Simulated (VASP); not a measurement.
# In2Se3 (P-1) in VASP: a series of runs

The runs below take In2Se3 through single point, with PBEsol.

Everything below comes from runs of VASP 6.6.1. Logs are shortened: lines on timing, memory, paths and dates and some standing lists are left out, and cuts for length are marked.

## 1. The cell of the first run

The typed cell holds 5 atoms: a = 3.947 Å, b = 3.947 Å, c = 9.556 Å, α = 89.93°, β = 89.96°, γ = 60.00°.

## 2. Single point, PBEsol

INCAR reads:

```
  ALGO = Normal
  EDIFF = 1E-6
  ENCUT = 520
  GGA = PS
  ISIF = 2
  ISMEAR = 0
  LASPH = True
  LCHARG = False
  LREAL = False
  LWAVE = False
  NBANDS = 30
  NELM = 100
  PREC = Accurate
  SIGMA = 0.1
```

KPOINTS reads:

```
k-points
0
Gamma
  10 10 4
```

POSCAR reads:

```
In2Se3
1.0
    3.9465360099      0.0008449927     -0.0020912154
    1.9724060065      3.4184425673     -0.0042235803
    0.0111337104      0.0190148281      9.5557863994
In Se
2 3
Direct
    0.3333473879      0.3339222452      0.8066764505
    0.6666526121      0.6660777548      0.1933235495
    0.0000000000      0.0000000000      0.0000000000
    0.3333110337      0.3322996435      0.3335001811
    0.6666889663      0.6677003565      0.6664998189
```

Potentials or basis: VASP PAW PBE potentials, release 64 (In_d, Se).

Run with:

```
cat potpaw_PBE.64/In_d/POTCAR potpaw_PBE.64/Se/POTCAR > POTCAR
mpirun -np 1 vasp_std > vasp.out
```

OUTCAR:

```text
EDIFF = 1E-6
   ENCUT = 520
   GGA = PS
   ISIF = 2
   ISMEAR = 0
   LASPH = True
   LREAL = False
   NELM = 100
   PREC = Accurate

 ion  position               nearest neighbor table
   1  0.333  0.334  0.807-   5 2.64   5 2.64   5 2.64   3 2.93   3 2.93   3 2.93
   2  0.667  0.666  0.193-   4 2.64   4 2.64   4 2.64   3 2.93   3 2.93   3 2.93
   3  0.000  0.000  0.000-   2 2.93   1 2.93   2 2.93   1 2.93   1 2.93   2 2.93
   4  0.333  0.332  0.334-   2 2.64   2 2.64   2 2.64
   5  0.667  0.668  0.666-   1 2.64   1 2.64   1 2.64

  LATTYP: Found a base centered monoclinic cell.
 ALAT       =    19.5196494966
 B/A-ratio  =     0.3502021693
 C/A-ratio  =     0.5298893108
 COS(beta)  =    -0.9823986760

  Lattice vectors:

 A1 = (   1.9629962930,  -3.4366124027,  -9.5536540345)
 A2 = (  -3.9576697203,  -0.0198598208,  -9.5536951840)
 A3 = (   1.9835397169,   3.4374573954,   9.5515628191)

Analysis of symmetry for initial positions (statically):
=====================================================================
 Subroutine PRICEL returns:
 Original cell was already a primitive cell.

 Routine SETGRP: Setting up the symmetry group for a
 base centered monoclinic supercell.

 Subroutine GETGRP returns: Found  2 space group operations
 (whereof  2 operations were pure point group operations)
 out of a pool of  4 trial point group operations.

The static configuration has the point symmetry S_2 .

Analysis of symmetry for dynamics (positions and initial velocities):
=====================================================================
 Subroutine PRICEL returns:
 Original cell was already a primitive cell.

 Routine SETGRP: Setting up the symmetry group for a
 base centered monoclinic supercell.

 Subroutine GETGRP returns: Found  2 space group operations
 (whereof  2 operations were pure point group operations)
 out of a pool of  4 trial point group operations.

The dynamic configuration has the point symmetry S_2 .

 Subroutine INISYM returns: Found  2 space group operations
 (whereof  2 operations are pure point group operations),
 and found     1 'primitive' translations

----------------------------------------------------------------------------------------

                                     Primitive cell

  volume of cell :     128.9016
[... 94 lines left out ...]
   NELM   =    100;   NELMIN=  2; NELMDL= -5     # of ELM steps
   EDIFF  = 0.1E-05   stopping-criterion for ELM
   LREAL  =      F    real-space projection
   EDIFFG = 0.1E-04   stopping-criterion for IOM
   NSW    =      0    number of steps for IOM
   IBRION =     -1    ionic relax: 0-MD 1-quasi-New 2-CG
   NFREE  =      0    steps in history (QN), initial steepest desc. (CG)
   ISIF   =      2    stress and relaxation
   ISYM   =      2    0-nonsym 1-usesym 2-fastsym
   POTIM  = 0.5000    time-step for ionic-motion
   TEBEG  =    0.0;   TEEND  =   0.0 temperature during run
   PSTRESS=    0.0 pullay stress
   NELECT =      44.0000    total number of electrons
   NUPDOWN=      -1.0000    fix difference up-down
   EMIN   =  10.00;   EMAX   =-10.00  energy-range for DOS
   EFERMI =   0.00;   METHOD = LEGACY
   ISMEAR =     0;   SIGMA  =   0.10  broadening in eV -4-tet -1-fermi 0-gaus
   EFERMI_NEDOS =   21; number of points for ismear=-14 and -15
   IALGO  =     38    algorithm
   IMIX   =      4    mixing-type and parameters
     AMIX     =   0.40;   BMIX     =  1.00
     AMIX_MAG =   1.60;   BMIX_MAG =  1.00
  volume/ion in A,a.u.               =      25.78       173.97
  Fermi-wavevector in a.u.,A,eV,Ry     =   1.144124  2.162080 17.810286  1.309019
  Thomas-Fermi vector in A             =   2.280817
   LORBIT       =      0    0 simple, 1 ext, 2 COOP (PROOUT), +10 PAW based schemes
   GGA     = PS    functional components
   LHFCALC =     F    Hartree Fock is set to
   AEXX    =    0.0000 exact exchange contribution
   IVDW    =     0    specifies the selected vdW correction
   LEPSILON=     F    determine dielectric tensor
   LRPA    =     F    only Hartree local field effects (RPA)
 non-spin polarized calculation
 Gauss-broadening in eV      SIGMA  =   0.10
  energy-cutoff  :      520.00
  volume of cell :      128.90
 maximum number of plane-waves:      3516
 NGX is ok and might be reduce to    30
   NGX = 15   NGY = 15   NGZ = 35

 number of electron      43.9999995 magnetization

 Free energy of the ion-electron system (eV)
  ---------------------------------------------------
  ext. energy  EPLUGINS =         0.00000000
  ---------------------------------------------------
  free energy    TOTEN  =       -19.88808396 eV

  energy without entropy =      -19.88601775  energy(sigma->0) =      -19.88705085

 E-fermi :   3.9835     XC(G=0):  -9.6344

 val. band max:        3.9169884028   @ k =   0.2000   0.1000  -0.0000
 cond. band min:       4.1513746688   @ k =   0.5000   0.5000   0.2500
 fundamental gap:      0.2343862660
 Fermi energy:         3.9835487827

 k-point     1 :       0.0000    0.0000    0.0000
  band No.  band energies     occupation
      1     -10.0749      2.00000
      2     -10.0749      2.00000
      3     -10.0611      2.00000
      4     -10.0611      2.00000
      5     -10.0537      2.00000
      6     -10.0527      2.00000
[... 781 lines left out ...]
     29      11.0330      0.00000
     30      11.2459      0.00000

 [... further k-points ...]

------------------------ aborting loop because EDIFF is reached ----------------------------------------

  FORCE on cell =-STRESS in cart. coord.  units (eV):
  Direction    XX          YY          ZZ          XY          YZ          ZX
  --------------------------------------------------------------------------------------
  -------------------------------------------------------------------------------------
  Total        0.0937894      0.0932254      0.0740796      0.0001800     -0.0009891     -0.0005442
  in kB        1.1657516      1.1587422      0.9207696      0.0022376     -0.0122936     -0.0067645
  external PRESSURE =       1.0817544 kB  Pullay stress =       0.0000000 kB

 VOLUME and BASIS-vectors are now :
 -----------------------------------------------------------------------------
  energy-cutoff  :      520.00
  volume of cell :      128.90
      direct lattice vectors                 reciprocal lattice vectors
     3.946536010  0.000844993 -0.002091215     0.253418072 -0.146219612 -0.000004306
     1.972406006  3.418442567 -0.004223580    -0.000062950  0.292566479 -0.000582098
     0.011133710  0.019014828  9.555786399     0.000055431  0.000097313  0.104648376

 POSITION                                       TOTAL-FORCE (eV/Angst)
 -----------------------------------------------------------------------------------
      1.98318      1.15711      7.70632         0.000082      0.000161     -0.001337
      3.94690      2.28119      1.84315        -0.000082     -0.000161      0.001337
      0.00000      0.00000      0.00000        -0.000000     -0.000000      0.000000
      1.97457      1.14257      3.18476         0.000145      0.000269      0.013863
      3.95551      2.29573      6.36472        -0.000145     -0.000269     -0.013863
 -----------------------------------------------------------------------------------
    total drift:                                0.000000      0.000000      0.000000

  FREE ENERGIE OF THE ION-ELECTRON SYSTEM (eV)
  ---------------------------------------------------
  free  energy   TOTEN  =       -19.8880839603 eV

  energy  without entropy=      -19.8860177486  energy(sigma->0) =      -19.88705085
```

OSZICAR:

```text
N       E                     dE             d eps       ncg     rms          rms(c)
DAV:   1     0.393663043418E+03    0.39366E+03   -0.19979E+04 12246   0.162E+03
DAV:   2     0.297566353890E+02   -0.36391E+03   -0.35054E+03 12408   0.405E+02
DAV:   3    -0.182516062575E+02   -0.48008E+02   -0.46575E+02 15760   0.150E+02
DAV:   4    -0.205140544629E+02   -0.22624E+01   -0.22533E+01 14970   0.320E+01
DAV:   5    -0.205846481606E+02   -0.70594E-01   -0.70581E-01 17150   0.610E+00    0.736E+00
DAV:   6    -0.199340806618E+02    0.65057E+00   -0.11324E+00 17590   0.210E+01    0.431E+00
DAV:   7    -0.198924654922E+02    0.41615E-01   -0.52478E-01 18624   0.594E+00    0.117E+00
DAV:   8    -0.198880449107E+02    0.44206E-02   -0.57241E-02 18810   0.278E+00    0.691E-01
DAV:   9    -0.198880168072E+02    0.28103E-04   -0.53230E-03 16192   0.469E-01    0.138E-01
DAV:  10    -0.198880521798E+02   -0.35373E-04   -0.44005E-04 19144   0.213E-01    0.736E-02
DAV:  11    -0.198880793531E+02   -0.27173E-04   -0.13980E-04 18460   0.995E-02    0.117E-02
DAV:  12    -0.198880811582E+02   -0.18051E-05   -0.13315E-05 14706   0.290E-02    0.769E-03
DAV:  13    -0.198880837233E+02   -0.25651E-05   -0.47565E-06 12784   0.153E-02    0.358E-03
DAV:  14    -0.198880839603E+02   -0.23694E-06   -0.46593E-07  9380   0.615E-03
   1 F= -.19888084E+02 E0= -.19887051E+02  d E =-.206621E-02
```

stdout:

```text
POSCAR found type information on POSCAR InSe
 POSCAR found :  2 types and       5 ions
 scaLAPACK will be used
 -----------------------------------------------------------------------------
|                                                                             |
|                                                                             |
[... 26 lines left out ...]
|                                                                             |
 -----------------------------------------------------------------------------

 LDA part: xc-table for (Slater+PW92), standard interpolation
 POSCAR, INCAR and KPOINTS ok, starting setup
 FFT: planning ... GRIDC
 FFT: planning ... GRID_SOFT
 FFT: planning ... GRID
 WAVECAR not read
 entering main loop
```

It took 8.4 min on 1 thread of Intel Xeon Platinum 8488C (Sapphire Rapids), shared host; peak memory 0.73 GiB.

What came out:

```
Free energy            : -19.8881 eV
Pressure               : 0.1 GPa
Largest force          : 0.014 eV/Å
Band gap on the k mesh : zero (band 22 reaches 3.92 eV, above the bottom of band 23 at 3.87 eV)
```

Forces in eV/Å, atoms in the order of the input:
```
In   0.000  0.000 -0.001
In   0.000  0.000  0.001
Se   0.000  0.000  0.000
Se   0.000  0.000  0.014
Se   0.000  0.000 -0.014
```

Caveat: the PAW data sets were made with another functional, which shifts forces and pressure a little; spin-orbit coupling is left out, which moves the levels of the heavy elements.

(Continued in part 2 of 2.)
